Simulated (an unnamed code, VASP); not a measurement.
## One calculation of TaN, two programs

```xyz
48
Lattice="-4.5720 2.6396 4.9180 4.5720 -2.6396 4.9180 4.5720 7.9189 -4.9180" Properties=species:S:1:pos:R:3 pbc="T T T"
Ta    0.0000    0.0000    0.0000
Ta    0.0000    0.0000    4.9180
Ta    3.0480    0.0000    4.9180
Ta   -1.5240    2.6396    4.9180
Ta    1.5240    2.6396    4.9180
Ta    1.5240    2.6396    0.0000
Ta    4.5720    2.6396    0.0000
Ta    0.0000    5.2793    0.0000
Ta    3.0480    5.2793    0.0000
Ta    3.0480    5.2793    4.9180
Ta    1.5240    7.9189    0.0000
Ta    6.0960    5.2793    0.0000
Ta    0.0000    0.0000    2.4590
Ta    0.0000    0.0000    7.3770
Ta   -1.5240    2.6396    2.4590
Ta    3.0480    0.0000    2.4590
Ta    1.5240    2.6396    7.3770
Ta    1.5240    2.6396    2.4590
Ta    4.5720    2.6396    2.4590
Ta    0.0000    5.2793    2.4590
Ta    3.0480    5.2793    2.4590
Ta    3.0480    5.2793   -2.4590
Ta    1.5240    7.9189    2.4590
Ta    6.0960    5.2793    2.4590
N     0.0000    1.7598    1.2295
N     0.0000    1.7598    6.1475
N     3.0480    1.7598    6.1475
N     3.0480    1.7598    1.2295
N     1.5240    4.3994    6.1475
N     1.5240    4.3994    1.2295
N     4.5720    4.3994    1.2295
N     0.0000    7.0391    1.2295
N     3.0480    7.0390    1.2295
N     7.6200    4.3994    1.2295
N    -3.0480    1.7598    6.1475
N     1.5240   -0.8799    6.1475
N     1.5240    0.8799    3.6885
N    -3.0480    3.5195    3.6885
N     0.0000    3.5195    3.6885
N     4.5720    0.8799    3.6885
N     3.0480    3.5195   -1.2295
N     3.0480    3.5195    3.6885
N     1.5240    6.1592   -1.2295
N     1.5240    6.1592    3.6885
N     4.5720    6.1592    3.6885
N     4.5720    6.1592   -1.2295
N     3.0480   -1.7598    3.6885
N    -1.5240    0.8799    3.6885
```

Alike in both runs: task single point; functional PBE; k mesh 2 × 2 × 2; occupations gaussian, width 0.05 eV; no spin polarisation.

|  | VASP | unnamed code |
| --- | --- | --- |
| version | VASP 6.6.1 | unnamed code |
| potentials or method | VASP PAW PBE potentials, release 64 (Ta_pv, N) | scalar-relativistic, plane waves, PAW |
| plane-wave cutoff (eV) | 520 | 420 |
| valence electrons in the cell | 384 | 432 |

|  | VASP | unnamed code | unnamed code less VASP |
| --- | --- | --- | --- |
| gap on the k mesh at the Fermi level (eV) | none | none | - |
| rms of the force components (eV/Å) | 0.042 | 0.043 | +0.0001 |

Atom by atom the forces differ by 0.000 eV/Å (rms over components). A gap of «none» marks a metal or a gap that the smearing closes. VASP's potentials hold 384 valence electrons a cell and the unnamed code's 432, so a difference there can come from the potentials and not from the codes. The unnamed code's warnings: structure snapped to symmetry.

The k mesh is coarse, so the values compare programs but aren't converged. Neither program's run includes spin-orbit coupling.

How long it took:

- unnamed code: 11 s of wall time on 8 threads of an Arm Neoverse N1, started by `dft run input.yaml --threads 8 --pin off --max-ram 16384MiB --backend cpu --events-out ev --progress --plain --runs-dir out`.

Each run was timed once on a host shared with other jobs, which can slow it. A run may also have computed things that aren't shown. The unnamed code was a development build.
